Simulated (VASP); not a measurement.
# GaP (P1) in VASP: single point with PBEsol

Aim: the single point of GaP with PBEsol.

Everything below comes from runs of VASP 6.6.1. Logs are shortened: lines on timing, memory, paths and dates and some standing lists are left out, and cuts for length are marked.

### 1 The cell of the first run

The typed cell holds 16 atoms: a = 7.709 Å, b = 7.709 Å, c = 7.709 Å, α = 60.00°, β = 60.00°, γ = 60.00°.

### 2 Single point, PBEsol

Contents of INCAR:

```
SYSTEM = GaP
ALGO = Normal
EDIFF = 1E-7
ENCUT = 520
GGA = PS
ISIF = 2
ISMEAR = -1
LASPH = .True.
LCHARG = .False.
LREAL = Auto
LWAVE = .False.
NBANDS = 86
NELM = 60
PREC = Accurate
SIGMA = 0.112
```

Contents of KPOINTS:

```
k-points
0
Gamma
  2 2 2
  0 0 0
```

Contents of POSCAR:

```
GaP
1.0
    0.0000000000      5.4507985914      5.4507985914
    5.4507985914      0.0000000000      5.4507985914
    5.4507985914      5.4507985914      0.0000000000
Ga P
8 8
Direct
   -0.0080398311      0.0123184702     -0.0185032520
    0.0033657453     -0.0036801947      0.5071610983
    0.0079754369      0.4894946044     -0.0033146519
    0.0010798418      0.4998273105      0.4947774083
    0.4902587126      0.0086059867     -0.0038586089
    0.5110880458     -0.0098218635      0.4959343030
    0.4928186127      0.4976852391      0.0089350210
    0.5082034226      0.4976609307      0.5051734079
    0.1278153079      0.1290189847      0.1177780630
    0.1470200167      0.1151758755      0.6193574104
    0.1085125400      0.6295376618      0.1358835751
    0.1251076312      0.6171019610      0.6102638805
    0.5988619732      0.1496907263      0.1456245331
    0.6317258732      0.1247390614      0.6195194050
    0.6255696194      0.6380997099      0.1304282277
    0.6201922422      0.6144411583      0.6519736403
```

Potentials or basis: VASP PAW PBE potentials, release 64 (Ga_d, P).

Launch:

```console
cat potpaw_PBE.64/Ga_d/POTCAR potpaw_PBE.64/P/POTCAR > POTCAR
mpirun -np 1 vasp_std > vasp.out
```

OUTCAR:

```text
SYSTEM = GaP
   EDIFF = 1E-7
   ENCUT = 520
   GGA = PS
   ISIF = 2
   ISMEAR = -1
   LASPH = .True.
   LREAL = Auto
   NELM = 60
   PREC = Accurate

 ion  position               nearest neighbor table
   1  0.992  0.012  0.981-  10 2.29  11 2.42   9 2.45  13 2.49
   2  0.003  0.996  0.507-  14 2.34  10 2.36  12 2.40   9 2.45
   3  0.008  0.489  0.997-   9 2.27  11 2.40  15 2.41  12 2.43
   4  0.001  0.500  0.495-  12 2.25  11 2.26  16 2.41  10 2.42
   5  0.490  0.009  0.996-   9 2.28  15 2.34  14 2.37  13 2.52
   6  0.511  0.990  0.496-  13 2.22  10 2.29  16 2.37  14 2.38
[... 8 lines left out ...]
  15  0.626  0.638  0.130-   5 2.34   8 2.36   3 2.41   7 2.49
  16  0.620  0.614  0.652-   7 2.25   8 2.37   6 2.37   4 2.41

  LATTYP: Found a face centered cubic cell.
 ALAT       =    10.9015971828

  Lattice vectors:

 A1 = (   0.0000000000,   5.4507985914,   5.4507985914)
 A2 = (   5.4507985914,   0.0000000000,   5.4507985914)
 A3 = (   5.4507985914,   5.4507985914,   0.0000000000)

Analysis of symmetry for initial positions (statically):
=====================================================================
 Subroutine PRICEL returns:
 Original cell was already a primitive cell.

 Routine SETGRP: Setting up the symmetry group for a
 face centered cubic supercell.

 Subroutine GETGRP returns: Found  1 space group operations
 (whereof  1 operations were pure point group operations)
 out of a pool of 48 trial point group operations.

The static configuration has the point symmetry C_1 .

Analysis of symmetry for dynamics (positions and initial velocities):
=====================================================================
 Subroutine PRICEL returns:
 Original cell was already a primitive cell.

 Routine SETGRP: Setting up the symmetry group for a
 face centered cubic supercell.

 Subroutine GETGRP returns: Found  1 space group operations
 (whereof  1 operations were pure point group operations)
 out of a pool of 48 trial point group operations.

The dynamic configuration has the point symmetry C_1 .

 Subroutine INISYM returns: Found  1 space group operations
 (whereof  1 operations are pure point group operations),
 and found     1 'primitive' translations

----------------------------------------------------------------------------------------

                                     Primitive cell

  volume of cell :     323.8996

  direct lattice vectors                    reciprocal lattice vectors
     0.000000000  5.450798591  5.450798591    -0.091729678  0.091729678  0.091729678
     5.450798591  0.000000000  5.450798591     0.091729678 -0.091729678  0.091729678
     5.450798591  5.450798591  0.000000000     0.091729678  0.091729678 -0.091729678

  length of vectors
     7.708593294  7.708593294  7.708593294     0.158880463  0.158880463  0.158880463

  position of ions in fractional coordinates (direct lattice)
     0.991960169  0.012318470  0.981496748
     0.003365745  0.996319805  0.507161098
     0.007975437  0.489494604  0.996685348
     0.001079842  0.499827311  0.494777408
     0.490258713  0.008605987  0.996141391
     0.511088046  0.990178136  0.495934303
[... 8 lines left out ...]
     0.625569619  0.638099710  0.130428228
     0.620192242  0.614441158  0.651973640

  ion indices of the primitive-cell ions
   primitive index   ion index
                 1           1
                 2           2
                 3           3
                 4           4
                 5           5
                 6           6
[... 8 lines left out ...]
                15          15
                16          16

----------------------------------------------------------------------------------------

 KPOINTS: k-points

Automatic generation of k-mesh.
 Grid dimensions read from file:
 generate k-points for:    2    2    2

 Generating k-lattice:

  Cartesian coordinates                     Fractional coordinates (reciprocal lattice)
    -0.045864839  0.045864839  0.045864839     0.500000000  0.000000000  0.000000000
     0.045864839 -0.045864839  0.045864839     0.000000000  0.500000000  0.000000000
     0.045864839  0.045864839 -0.045864839     0.000000000  0.000000000  0.500000000

  Length of vectors
     0.079440231  0.079440231  0.079440231

  Shift w.r.t. Gamma in fractional coordinates (k-lattice)
     0.000000000  0.000000000  0.000000000

 Subroutine IBZKPT returns following result:
 ===========================================

 Found      8 irreducible k-points:

 Following reciprocal coordinates:
            Coordinates               Weight
  0.000000  0.000000  0.000000      1.000000
  0.500000  0.000000  0.000000      1.000000
  0.000000  0.500000  0.000000      1.000000
  0.000000  0.000000  0.500000      1.000000
  0.500000  0.500000  0.500000      1.000000
  0.500000  0.500000  0.000000      1.000000
  0.000000  0.500000  0.500000      1.000000
  0.500000  0.000000  0.500000      1.000000
   k-points           NKPTS =      8   k-points in BZ     NKDIM =      8   number of bands    NBANDS=     86
   number of dos      NEDOS =    301   number of ions     NIONS =     16
   total plane-waves  NPLWV = 216000
   dimension x,y,z NGX =    60 NGY =   60 NGZ =   60
   dimension x,y,z NGXF=   120 NGYF=  120 NGZF=  120
   ions per type =               8   8
   NGX,Y,Z   is equivalent  to a cutoff of  12.94, 12.94, 12.94 a.u.
   NGXF,Y,Z  is equivalent  to a cutoff of  25.88, 25.88, 25.88 a.u.
 SYSTEM =  GaP
   PREC   = accura    normal or accurate (medium, high low for compatibility)
   ISTART =      0    job   : 0-new  1-cont  2-samecut
   ICHARG =      2    charge: 1-file 2-atom 10-const
   ISPIN  =      1    spin polarized calculation?
   LNONCOLLINEAR =      F non collinear calculations
   LSORBIT =      F    spin-orbit coupling
   LASPH  =      T    aspherical Exc in radial PAW
   ENCUT  =  520.0 eV  38.22 Ry    6.18 a.u.  14.33 14.33 14.33*2*pi/ulx,y,z
   NELM   =     60;   NELMIN=  2; NELMDL= -5     # of ELM steps
   EDIFF  = 0.1E-06   stopping-criterion for ELM
   LREAL  =      T    real-space projection
   EDIFFG = 0.1E-05   stopping-criterion for IOM
   NSW    =      0    number of steps for IOM
   IBRION =     -1    ionic relax: 0-MD 1-quasi-New 2-CG
   NFREE  =      0    steps in history (QN), initial steepest desc. (CG)
   ISIF   =      2    stress and relaxation
   ISYM   =      2    0-nonsym 1-usesym 2-fastsym
   POTIM  = 0.5000    time-step for ionic-motion
   TEBEG  =    0.0;   TEEND  =   0.0 temperature during run
   PSTRESS=    0.0 pullay stress
   NELECT =     144.0000    total number of electrons
   NUPDOWN=      -1.0000    fix difference up-down
   EMIN   =  10.00;   EMAX   =-10.00  energy-range for DOS
   EFERMI =   0.00;   METHOD = LEGACY
   ISMEAR =    -1;   SIGMA  =   0.11  broadening in eV -4-tet -1-fermi 0-gaus
   EFERMI_NEDOS =   21; number of points for ismear=-14 and -15
   IALGO  =     38    algorithm
   IMIX   =      4    mixing-type and parameters
     AMIX     =   0.40;   BMIX     =  1.00
     AMIX_MAG =   1.60;   BMIX_MAG =  1.00
  volume/ion in A,a.u.               =      20.24       136.61
  Fermi-wavevector in a.u.,A,eV,Ry     =   1.249469  2.361154 21.241049  1.561173
  Thomas-Fermi vector in A             =   2.383508
   LORBIT       =      0    0 simple, 1 ext, 2 COOP (PROOUT), +10 PAW based schemes
   GGA     = PS    functional components
   LHFCALC =     F    Hartree Fock is set to
   AEXX    =    0.0000 exact exchange contribution
   IVDW    =     0    specifies the selected vdW correction
   LEPSILON=     F    determine dielectric tensor
   LRPA    =     F    only Hartree local field effects (RPA)
 non-spin polarized calculation
  energy-cutoff  :      520.00
  volume of cell :      323.90
 maximum number of plane-waves:      8754
 NGX is ok and might be reduce to    60
   NGX = 29   NGY = 29   NGZ = 29

 number of electron     144.0000009 magnetization

 Free energy of the ion-electron system (eV)
  ---------------------------------------------------
  ext. energy  EPLUGINS =         0.00000000
  ---------------------------------------------------
  free energy    TOTEN  =       -77.22728457 eV

  energy without entropy =      -77.22236867  energy(sigma->0) =      -77.22482662

 E-fermi :   5.3136     XC(G=0): -10.0066

 val. band max:        4.7985856204   @ k =   0.0000   0.0000   0.0000
 cond. band min:       5.8851194885   @ k =   0.0000   0.0000   0.0000
 fundamental gap:      1.0865338681
 Fermi energy:         5.3136120578

 k-point     1 :       0.0000    0.0000    0.0000
  band No.  band energies     occupation
      1     -10.2896      2.00000
      2     -10.2410      2.00000
      3     -10.2191      2.00000
      4     -10.1682      2.00000
      5     -10.1379      2.00000
      6     -10.1268      2.00000
[... 76 lines left out ...]
     83       6.4763      0.00006
     84       8.2499      0.00000

 k-point     2 :       0.5000    0.0000    0.0000
  band No.  band energies     occupation
      1     -10.2876      2.00000
      2     -10.2317      2.00000
      3     -10.2124      2.00000
      4     -10.1627      2.00000
      5     -10.1346      2.00000
      6     -10.1223      2.00000
[... 76 lines left out ...]
     83       9.1083      0.00000
     84       9.2215      0.00000

 k-point     3 :       0.0000    0.5000    0.0000
  band No.  band energies     occupation
      1     -10.2835      2.00000
      2     -10.2325      2.00000
      3     -10.2082      2.00000
      4     -10.1637      2.00000
      5     -10.1444      2.00000
      6     -10.1231      2.00000
[... 76 lines left out ...]
     83       9.1214      0.00000
     84       9.2851      0.00000

 k-point     4 :       0.0000    0.0000    0.5000
  band No.  band energies     occupation
      1     -10.2857      2.00000
      2     -10.2297      2.00000
      3     -10.2097      2.00000
      4     -10.1625      2.00000
      5     -10.1472      2.00000
      6     -10.1150      2.00000
[... 76 lines left out ...]
     83       9.1293      0.00000
     84       9.2378      0.00000

 k-point     5 :       0.5000    0.5000    0.5000
  band No.  band energies     occupation
      1     -10.2869      2.00000
      2     -10.2373      2.00000
      3     -10.2144      2.00000
      4     -10.1639      2.00000
      5     -10.1332      2.00000
      6     -10.1241      2.00000
[... 76 lines left out ...]
     83       9.1314      0.00000
     84       9.2172      0.00000

 k-point     6 :       0.5000    0.5000    0.0000
  band No.  band energies     occupation
      1     -10.2849      2.00000
      2     -10.2274      2.00000
      3     -10.2086      2.00000
      4     -10.1586      2.00000
      5     -10.1450      2.00000
      6     -10.1171      2.00000
[... 76 lines left out ...]
     83       9.3764      0.00000
     84       9.5611      0.00000

 k-point     7 :       0.0000    0.5000    0.5000
  band No.  band energies     occupation
      1     -10.2874      2.00000
      2     -10.2298      2.00000
      3     -10.2101      2.00000
      4     -10.1621      2.00000
      5     -10.1329      2.00000
      6     -10.1198      2.00000
[... 76 lines left out ...]
     83       9.3420      0.00000
     84       9.4471      0.00000

 k-point     8 :       0.5000    0.0000    0.5000
  band No.  band energies     occupation
      1     -10.2816      2.00000
      2     -10.2327      2.00000
      3     -10.2071      2.00000
      4     -10.1632      2.00000
      5     -10.1420      2.00000
      6     -10.1197      2.00000
[... 76 lines left out ...]
     83       9.3310      0.00000
     84       9.4242      0.00000
 [bands above 84 left out]

------------------------ aborting loop because EDIFF is reached ----------------------------------------

  FORCE on cell =-STRESS in cart. coord.  units (eV):
  Direction    XX          YY          ZZ          XY          YZ          ZX
  --------------------------------------------------------------------------------------
  -------------------------------------------------------------------------------------
  Total        0.2277117      1.2905739      1.1744461      0.1525243     -2.9522623     -0.6738275
  in kB        1.1263817      6.3838555      5.8094265      0.7544650    -14.6034386     -3.3331042
  external PRESSURE =       4.4398879 kB  Pullay stress =       0.0000000 kB

 VOLUME and BASIS-vectors are now :
 -----------------------------------------------------------------------------
  energy-cutoff  :      520.00
  volume of cell :      323.90
      direct lattice vectors                 reciprocal lattice vectors
     0.000000000  5.450798591  5.450798591    -0.091729678  0.091729678  0.091729678
     5.450798591  0.000000000  5.450798591     0.091729678 -0.091729678  0.091729678
     5.450798591  5.450798591  0.000000000     0.091729678  0.091729678 -0.091729678

 POSITION                                       TOTAL-FORCE (eV/Angst)
 -----------------------------------------------------------------------------------
      5.41709     10.75692      5.47412         0.929657      0.796642     -0.548267
      8.19517      2.78278      5.44908        -0.656440     -0.209183      0.164048
      8.10087      5.47620      2.71161         0.644926     -0.770019      0.483769
      5.42139      2.70282      2.73034        -0.085865      0.096791     -1.085751
      5.47668      8.10207      2.71921         0.084886      0.631347      0.672201
      8.10050      5.48908      8.18310         0.577848      1.151894     -0.289456
[... 8 lines left out ...]
      4.18909      4.12079      6.88801        -0.716996     -0.065294     -0.335404
      6.90297      6.93432      6.72974        -0.994616     -0.732502      0.761715
 -----------------------------------------------------------------------------------
    total drift:                                0.003732     -0.006367     -0.001202

  FREE ENERGIE OF THE ION-ELECTRON SYSTEM (eV)
  ---------------------------------------------------
  free  energy   TOTEN  =       -77.2272845744 eV

  energy  without entropy=      -77.2223686699  energy(sigma->0) =      -77.22482662
```

Run time: 17 min. Hardware: 1 thread of AMD EPYC 7R13, shared host; peak memory 0.5 GiB.

Results:

| Quantity | Value |
| --- | --- |
| Free energy | -77.2273 eV |
| Pressure | 0.4 GPa |
| Largest force | 2.913 eV/Å |
| Band gap on the k mesh | 1.09 eV, direct |

Forces in eV/Å, atoms in the order of the input:
```
Ga   0.930  0.797 -0.548
Ga  -0.656 -0.209  0.164
Ga   0.645 -0.770  0.484
Ga  -0.086  0.097 -1.086
Ga   0.085  0.631  0.672
Ga   0.578  1.152 -0.289
Ga   2.206 -0.090  0.537
Ga   0.060 -0.502 -0.157
P   -0.031 -0.012 -1.217
P    0.407 -1.056 -0.341
P   -0.830 -0.771  0.809
P    1.118  1.222  0.801
P   -2.910  0.087 -0.105
P    0.197  0.222 -0.150
P   -0.717 -0.065 -0.335
P   -0.995 -0.733  0.762
```

Stress tensor (GPa, compression positive):
```
 0.11  0.08 -0.33
 0.08  0.64 -1.46
-0.33 -1.46  0.58
```

Levels at points of the mesh, in eV from the valence-band top:
| k point | band 68 | band 69 | band 70 | band 71 | band 72 | band 73 | band 74 | band 75 | band 76 | band 77 |
| --- | --- | --- | --- | --- | --- | --- | --- | --- | --- | --- |
| (0.00, 0.00, 0.00) | -1.15 | -1.15 | -0.27 | -0.18 | 0.00 | 1.09 | 1.16 | 1.27 | 1.30 | 1.33 |
| (0.50, 0.00, 0.00) | -2.14 | -1.11 | -0.81 | -0.77 | -0.63 | 1.60 | 1.83 | 1.97 | 2.01 | 2.06 |
| (0.00, 0.50, 0.00) | -2.10 | -1.00 | -0.90 | -0.72 | -0.60 | 1.73 | 1.81 | 1.92 | 2.05 | 2.15 |
| (0.00, 0.00, 0.50) | -1.91 | -1.01 | -0.95 | -0.82 | -0.46 | 1.75 | 2.00 | 2.01 | 2.05 | 2.08 |
| (0.50, 0.50, 0.50) | -2.09 | -1.23 | -0.86 | -0.77 | -0.61 | 1.51 | 1.66 | 1.88 | 1.90 | 2.09 |
| (0.50, 0.50, 0.00) | -1.78 | -1.44 | -1.40 | -1.33 | -1.26 | 1.80 | 1.88 | 2.73 | 2.76 | 2.81 |
| (0.00, 0.50, 0.50) | -1.82 | -1.41 | -1.39 | -1.28 | -1.13 | 1.68 | 1.85 | 2.61 | 2.81 | 2.83 |
| (0.50, 0.00, 0.50) | -1.84 | -1.46 | -1.36 | -1.25 | -1.19 | 1.75 | 1.80 | 2.69 | 2.76 | 2.82 |

Caveat: the k points lie up to 0.50 Å⁻¹ apart; the PAW data sets were made with another functional, which shifts forces and pressure a little.
